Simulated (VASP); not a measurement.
Wanted: the native input for a VASP 6.6.1 run.

```
Task                   : single point
Functional             : LDA
Potentials or basis    : VASP PAW LDA potentials, release 64 (Hf_pv, O)
Cutoff                 : 520 eV
k mesh                 : 6 × 6 × 3
Occupations            : gaussian, width 0.05 eV
Spin                   : no spin polarisation
Dipole correction      : no
Further INCAR settings : ALGO = Normal; EDIFF = 1e-06; NBANDS = 56
```

The structure of HfO2 lies in POSCAR:

```
HfO2
1.0
   -2.5575000000     -2.5575000000      0.0000000000
    2.5575000000     -2.5575000000      0.0000000000
    0.0000000000      0.0000000000     13.2300000000
Hf O
4 8
Direct
    0.0000000000      0.0000000000      0.7249149660
    0.5000000000      0.5000000000      0.1449829932
    0.0000000000      0.0000000000      0.3382936508
    0.5000000000      0.5000000000      0.5316043084
    0.5000000000      0.0000000000      0.0483276644
    0.0000000000      0.5000000000      0.2416383220
    0.5000000000      0.0000000000      0.4349489796
    0.0000000000      0.5000000000      0.6282596372
    0.5000000000      0.0000000000      0.2416383220
    0.0000000000      0.5000000000      0.4349489796
    0.5000000000      0.0000000000      0.6282596372
    0.0000000000      0.5000000000      0.0483276644
```

This cell differs from its parent crystal: the distance across one plane changed.

These files were run (other wordings do the same):

INCAR

```
PREC = Accurate ; ENCUT = 520
EDIFF = 1E-6 ; ISMEAR = 0
SIGMA = 0.05 ; LREAL = False
LASPH = True ; NELM = 60
ALGO = Normal ; ISIF = 2
LWAVE = False ; LCHARG = False
GGA = CA ; NBANDS = 56
```

KPOINTS

```
regular mesh
0
Gamma
  6 6 3
```

Potentials or basis: VASP PAW LDA potentials, release 64 (Hf_pv, O).

Run with:

```sh
$ cat potpaw_LDA.64/Hf_pv/POTCAR potpaw_LDA.64/O/POTCAR > POTCAR
$ mpirun -np 1 vasp_std > vasp.out
```

It gave:

```json
{"Pressure": "-18.4 GPa", "Largest force": "3.349 eV/Å", "Band gap on the k mesh": "zero (bands 44 and 45 overlap by 0.37 eV)"}
```

Caveat: the cell differs from its parent crystal (the distance across one plane changed); the cell stands under tension; spin-orbit coupling is left out, which moves the levels of the heavy elements; forces of over 1 eV/Å act on the atoms, so gaps and moduli don't describe the material at rest.

Run time: 2.3 min on 1 thread of Intel(R) Xeon(R) 6975P-C (Granite Rapids), with other jobs on the host, peak memory 0.3 GiB.
